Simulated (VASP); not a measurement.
# TiSi2 (P6/mmm) in VASP: single point with LDA

Aim: the single point of TiSi2 with LDA.

Program: VASP 6.6.1. These are calculated values, not measurements. Logs are shortened: lines on timing, memory, paths and dates and some standing lists are left out, and cuts for length are marked.

### 1 The cell of the first run

Symmetry: P6/mmm, No. 191, hexagonal system. The conventional cell has a = 4.321 Å, b = 4.321 Å, c = 2.503 Å, α = 90.00°, β = 90.00°, γ = 120.00°. Within 3.3 Å of Ti (site symmetry 6/mmm) lie 2 Ti at 2.50 Å and 12 Si at 2.79 Å. Si (site symmetry -6m2) has 5 Si at 2.49 to 2.50 Å and 6 Ti at 2.79 Å within 3.3 Å.

### 2 Single point, LDA

Input file INCAR:

```
SYSTEM = TiSi2
PREC = Accurate
ENCUT = 500
EDIFF = 1E-6
ISMEAR = 0
SIGMA = 0.0253
LREAL = .False.
LASPH = .True.
NELM = 120
ALGO = Normal
ISIF = 2
LWAVE = .False.
LCHARG = .False.
NBANDS = 17
GGA_COMPAT = .False.
```

Input file KPOINTS:

```
Automatic mesh
0
Gamma
  8 8 7
  0 0 0
```

Input file POSCAR:

```
TiSi2
1.0
    2.1602734840      3.7417034326      0.0000000000
   -2.1602734840      3.7417034326      0.0000000000
    0.0000000000      0.0000000000      2.5034802980
Ti Si
1 2
Direct
    0.0000000000      0.0000000000      0.0000000000
    0.3333333333      0.3333333333      0.5000000000
    0.6666666667      0.6666666667      0.5000000000
```

Potentials or basis: VASP PAW LDA potentials, release 64 (Ti_sv, Si).

On the command line:

```bash
$ cat potpaw_LDA.64/Ti_sv/POTCAR potpaw_LDA.64/Si/POTCAR > POTCAR
$ mpirun -np 1 vasp_std > vasp.out
```

OUTCAR:

```text
SYSTEM = TiSi2
   PREC = Accurate
   ENCUT = 500
   EDIFF = 1E-6
   ISMEAR = 0
   LREAL = .False.
   LASPH = .True.
   NELM = 120
   ISIF = 2

 ion  position               nearest neighbor table
   1  0.000  0.000  0.000-   2 2.79   3 2.79   2 2.79   3 2.79   3 2.79   3 2.79   3 2.79   3 2.79
                             2 2.79   2 2.79   2 2.79   2 2.79
   2  0.333  0.333  0.500-   3 2.49   3 2.49   3 2.49   1 2.79   1 2.79   1 2.79   1 2.79   1 2.79
                             1 2.79
   3  0.667  0.667  0.500-   2 2.49   2 2.49   2 2.49   1 2.79   1 2.79   1 2.79   1 2.79   1 2.79
                             1 2.79

  LATTYP: Found a hexagonal cell.
 ALAT       =     4.3205469681
 C/A-ratio  =     0.5794359641

  Lattice vectors:

 A1 = (   2.1602734840,  -3.7417034326,   0.0000000000)
 A2 = (   2.1602734840,   3.7417034326,   0.0000000000)
 A3 = (   0.0000000000,   0.0000000000,   2.5034802980)

Analysis of symmetry for initial positions (statically):
=====================================================================
 Subroutine PRICEL returns:
 Original cell was already a primitive cell.

 Routine SETGRP: Setting up the symmetry group for a
 hexagonal supercell.

 Subroutine GETGRP returns: Found 24 space group operations
 (whereof 24 operations were pure point group operations)
 out of a pool of 24 trial point group operations.

The static configuration has the point symmetry D_6h.

Analysis of symmetry for dynamics (positions and initial velocities):
=====================================================================
 Subroutine PRICEL returns:
 Original cell was already a primitive cell.

 Routine SETGRP: Setting up the symmetry group for a
 hexagonal supercell.

 Subroutine GETGRP returns: Found 24 space group operations
 (whereof 24 operations were pure point group operations)
 out of a pool of 24 trial point group operations.

The dynamic configuration has the point symmetry D_6h.

 Subroutine INISYM returns: Found 24 space group operations
 (whereof 24 operations are pure point group operations),
 and found     1 'primitive' translations

----------------------------------------------------------------------------------------

                                     Primitive cell

  volume of cell :      40.4718

  direct lattice vectors                    reciprocal lattice vectors
     2.160273484  3.741703433  0.000000000     0.231452177  0.133628976  0.000000000
    -2.160273484  3.741703433  0.000000000    -0.231452177  0.133628976  0.000000000
     0.000000000  0.000000000  2.503480298     0.000000000  0.000000000  0.399443926

  length of vectors
     4.320546968  4.320546968  2.503480298     0.267257953  0.267257953  0.399443926
[... 88 lines left out ...]
   NFREE  =      0    steps in history (QN), initial steepest desc. (CG)
   ISIF   =      2    stress and relaxation
   ISYM   =      2    0-nonsym 1-usesym 2-fastsym
   POTIM  = 0.5000    time-step for ionic-motion
   TEBEG  =    0.0;   TEEND  =   0.0 temperature during run
   PSTRESS=    0.0 pullay stress
   NELECT =      20.0000    total number of electrons
   NUPDOWN=      -1.0000    fix difference up-down
   EMIN   =  10.00;   EMAX   =-10.00  energy-range for DOS
   EFERMI =   0.00;   METHOD = LEGACY
   ISMEAR =     0;   SIGMA  =   0.03  broadening in eV -4-tet -1-fermi 0-gaus
   EFERMI_NEDOS =   21; number of points for ismear=-14 and -15
   IALGO  =     38    algorithm
   IMIX   =      4    mixing-type and parameters
     AMIX     =   0.40;   BMIX     =  1.00
     AMIX_MAG =   1.60;   BMIX_MAG =  1.00
  volume/ion in A,a.u.               =      13.49        91.04
  Fermi-wavevector in a.u.,A,eV,Ry     =   1.294297  2.445867 22.792557  1.675206
  Thomas-Fermi vector in A             =   2.425889
   LORBIT       =      0    0 simple, 1 ext, 2 COOP (PROOUT), +10 PAW based schemes
   GGA     = CA    functional components
   LHFCALC =     F    Hartree Fock is set to
   AEXX    =    0.0000 exact exchange contribution
   IVDW    =     0    specifies the selected vdW correction
   LEPSILON=     F    determine dielectric tensor
   LRPA    =     F    only Hartree local field effects (RPA)
 non-spin polarized calculation
 Gauss-broadening in eV      SIGMA  =   0.03
  energy-cutoff  :      500.00
  volume of cell :       40.47
 maximum number of plane-waves:      1058
   NGX = 15   NGY = 15   NGZ =  9

 number of electron      19.9999995 magnetization

 Free energy of the ion-electron system (eV)
  ---------------------------------------------------
  ext. energy  EPLUGINS =         0.00000000
  ---------------------------------------------------
  free energy    TOTEN  =       -21.55972198 eV

  energy without entropy =      -21.55950583  energy(sigma->0) =      -21.55961390

 E-fermi :  11.0904     XC(G=0): -12.0408

 val. band max:       11.0674974127   @ k =   0.2500   0.1250   0.2857
 cond. band min:      11.1320123224   @ k =   0.5000   0.2500   0.2857
 fundamental gap:      0.0645149097
 Fermi energy:        11.0903504497

 k-point     1 :       0.0000    0.0000    0.0000
  band No.  band energies     occupation
      1     -44.8273      2.00000
      2     -21.5626      2.00000
      3     -21.5626      2.00000
      4     -20.7185      2.00000
      5      -2.3886      2.00000
      6       5.6160      2.00000
[... 457 lines left out ...]
      4     -21.4555      2.00000
      5       0.6763      2.00000
      6       3.1437      2.00000
[... 9 lines left out ...]
     16      16.7689      0.00000
     17      16.8555      0.00000

 [... further k-points ...]

------------------------ aborting loop because EDIFF is reached ----------------------------------------

  FORCE on cell =-STRESS in cart. coord.  units (eV):
  Direction    XX          YY          ZZ          XY          YZ          ZX
  --------------------------------------------------------------------------------------
  -------------------------------------------------------------------------------------
  Total        0.0442103      0.0442103      0.0424639     -0.0000000      0.0000000     -0.0000000
  in kB        1.7501752      1.7501752      1.6810399     -0.0000000      0.0000000     -0.0000000
  external PRESSURE =       1.7271301 kB  Pullay stress =       0.0000000 kB

 VOLUME and BASIS-vectors are now :
 -----------------------------------------------------------------------------
  energy-cutoff  :      500.00
  volume of cell :       40.47
      direct lattice vectors                 reciprocal lattice vectors
     2.160273484  3.741703433  0.000000000     0.231452177  0.133628976  0.000000000
    -2.160273484  3.741703433  0.000000000    -0.231452177  0.133628976  0.000000000
     0.000000000  0.000000000  2.503480298     0.000000000  0.000000000  0.399443926

 POSITION                                       TOTAL-FORCE (eV/Angst)
 -----------------------------------------------------------------------------------
      0.00000      0.00000      0.00000         0.000000      0.000000      0.000000
      0.00000      2.49447      1.25174         0.000000      0.000000      0.000000
      0.00000      4.98894      1.25174        -0.000000     -0.000000      0.000000
 -----------------------------------------------------------------------------------
    total drift:                               -0.000000      0.000000     -0.000000

  FREE ENERGIE OF THE ION-ELECTRON SYSTEM (eV)
  ---------------------------------------------------
  free  energy   TOTEN  =       -21.5597219769 eV

  energy  without entropy=      -21.5595058299  energy(sigma->0) =      -21.55961390
```

stdout:

```text
POSCAR found type information on POSCAR TiSi
 POSCAR found :  2 types and       3 ions
 scaLAPACK will be used
 LDA part: xc-table for (Slater(with rela. corr.)+CA(PZ))
 , standard interpolation
 POSCAR, INCAR and KPOINTS ok, starting setup
 FFT: planning ... GRIDC
 FFT: planning ... GRID_SOFT
 FFT: planning ... GRID
 WAVECAR not read
 entering main loop
```

Wall time 17 s (1 thread of Intel Xeon 8481C, shared host); peak memory 0.15 GiB.

What came out:

```yaml
Free_energy: -21.5597 eV
Pressure: 0.2 GPa
Band_gap_on_the_k_mesh: zero (bands 10 and 11 overlap by 2.55 eV)
```

Levels at points of the mesh, in eV from the Fermi level:
| k point | band 7 | band 8 | band 9 | band 10 | band 11 | band 12 | band 13 | band 14 |
| --- | --- | --- | --- | --- | --- | --- | --- | --- |
| (0.00, 0.00, 0.00) | -5.47 | -5.17 | -1.65 | -0.98 | -0.98 | 3.09 | 3.09 | 3.52 |
| (0.50, 0.00, 0.00) | -5.47 | -4.22 | -0.85 | -0.75 | 2.53 | 2.78 | 3.03 | 3.59 |

The gap in the log of VASP goes by the Fermi energy; the results here count the filled bands.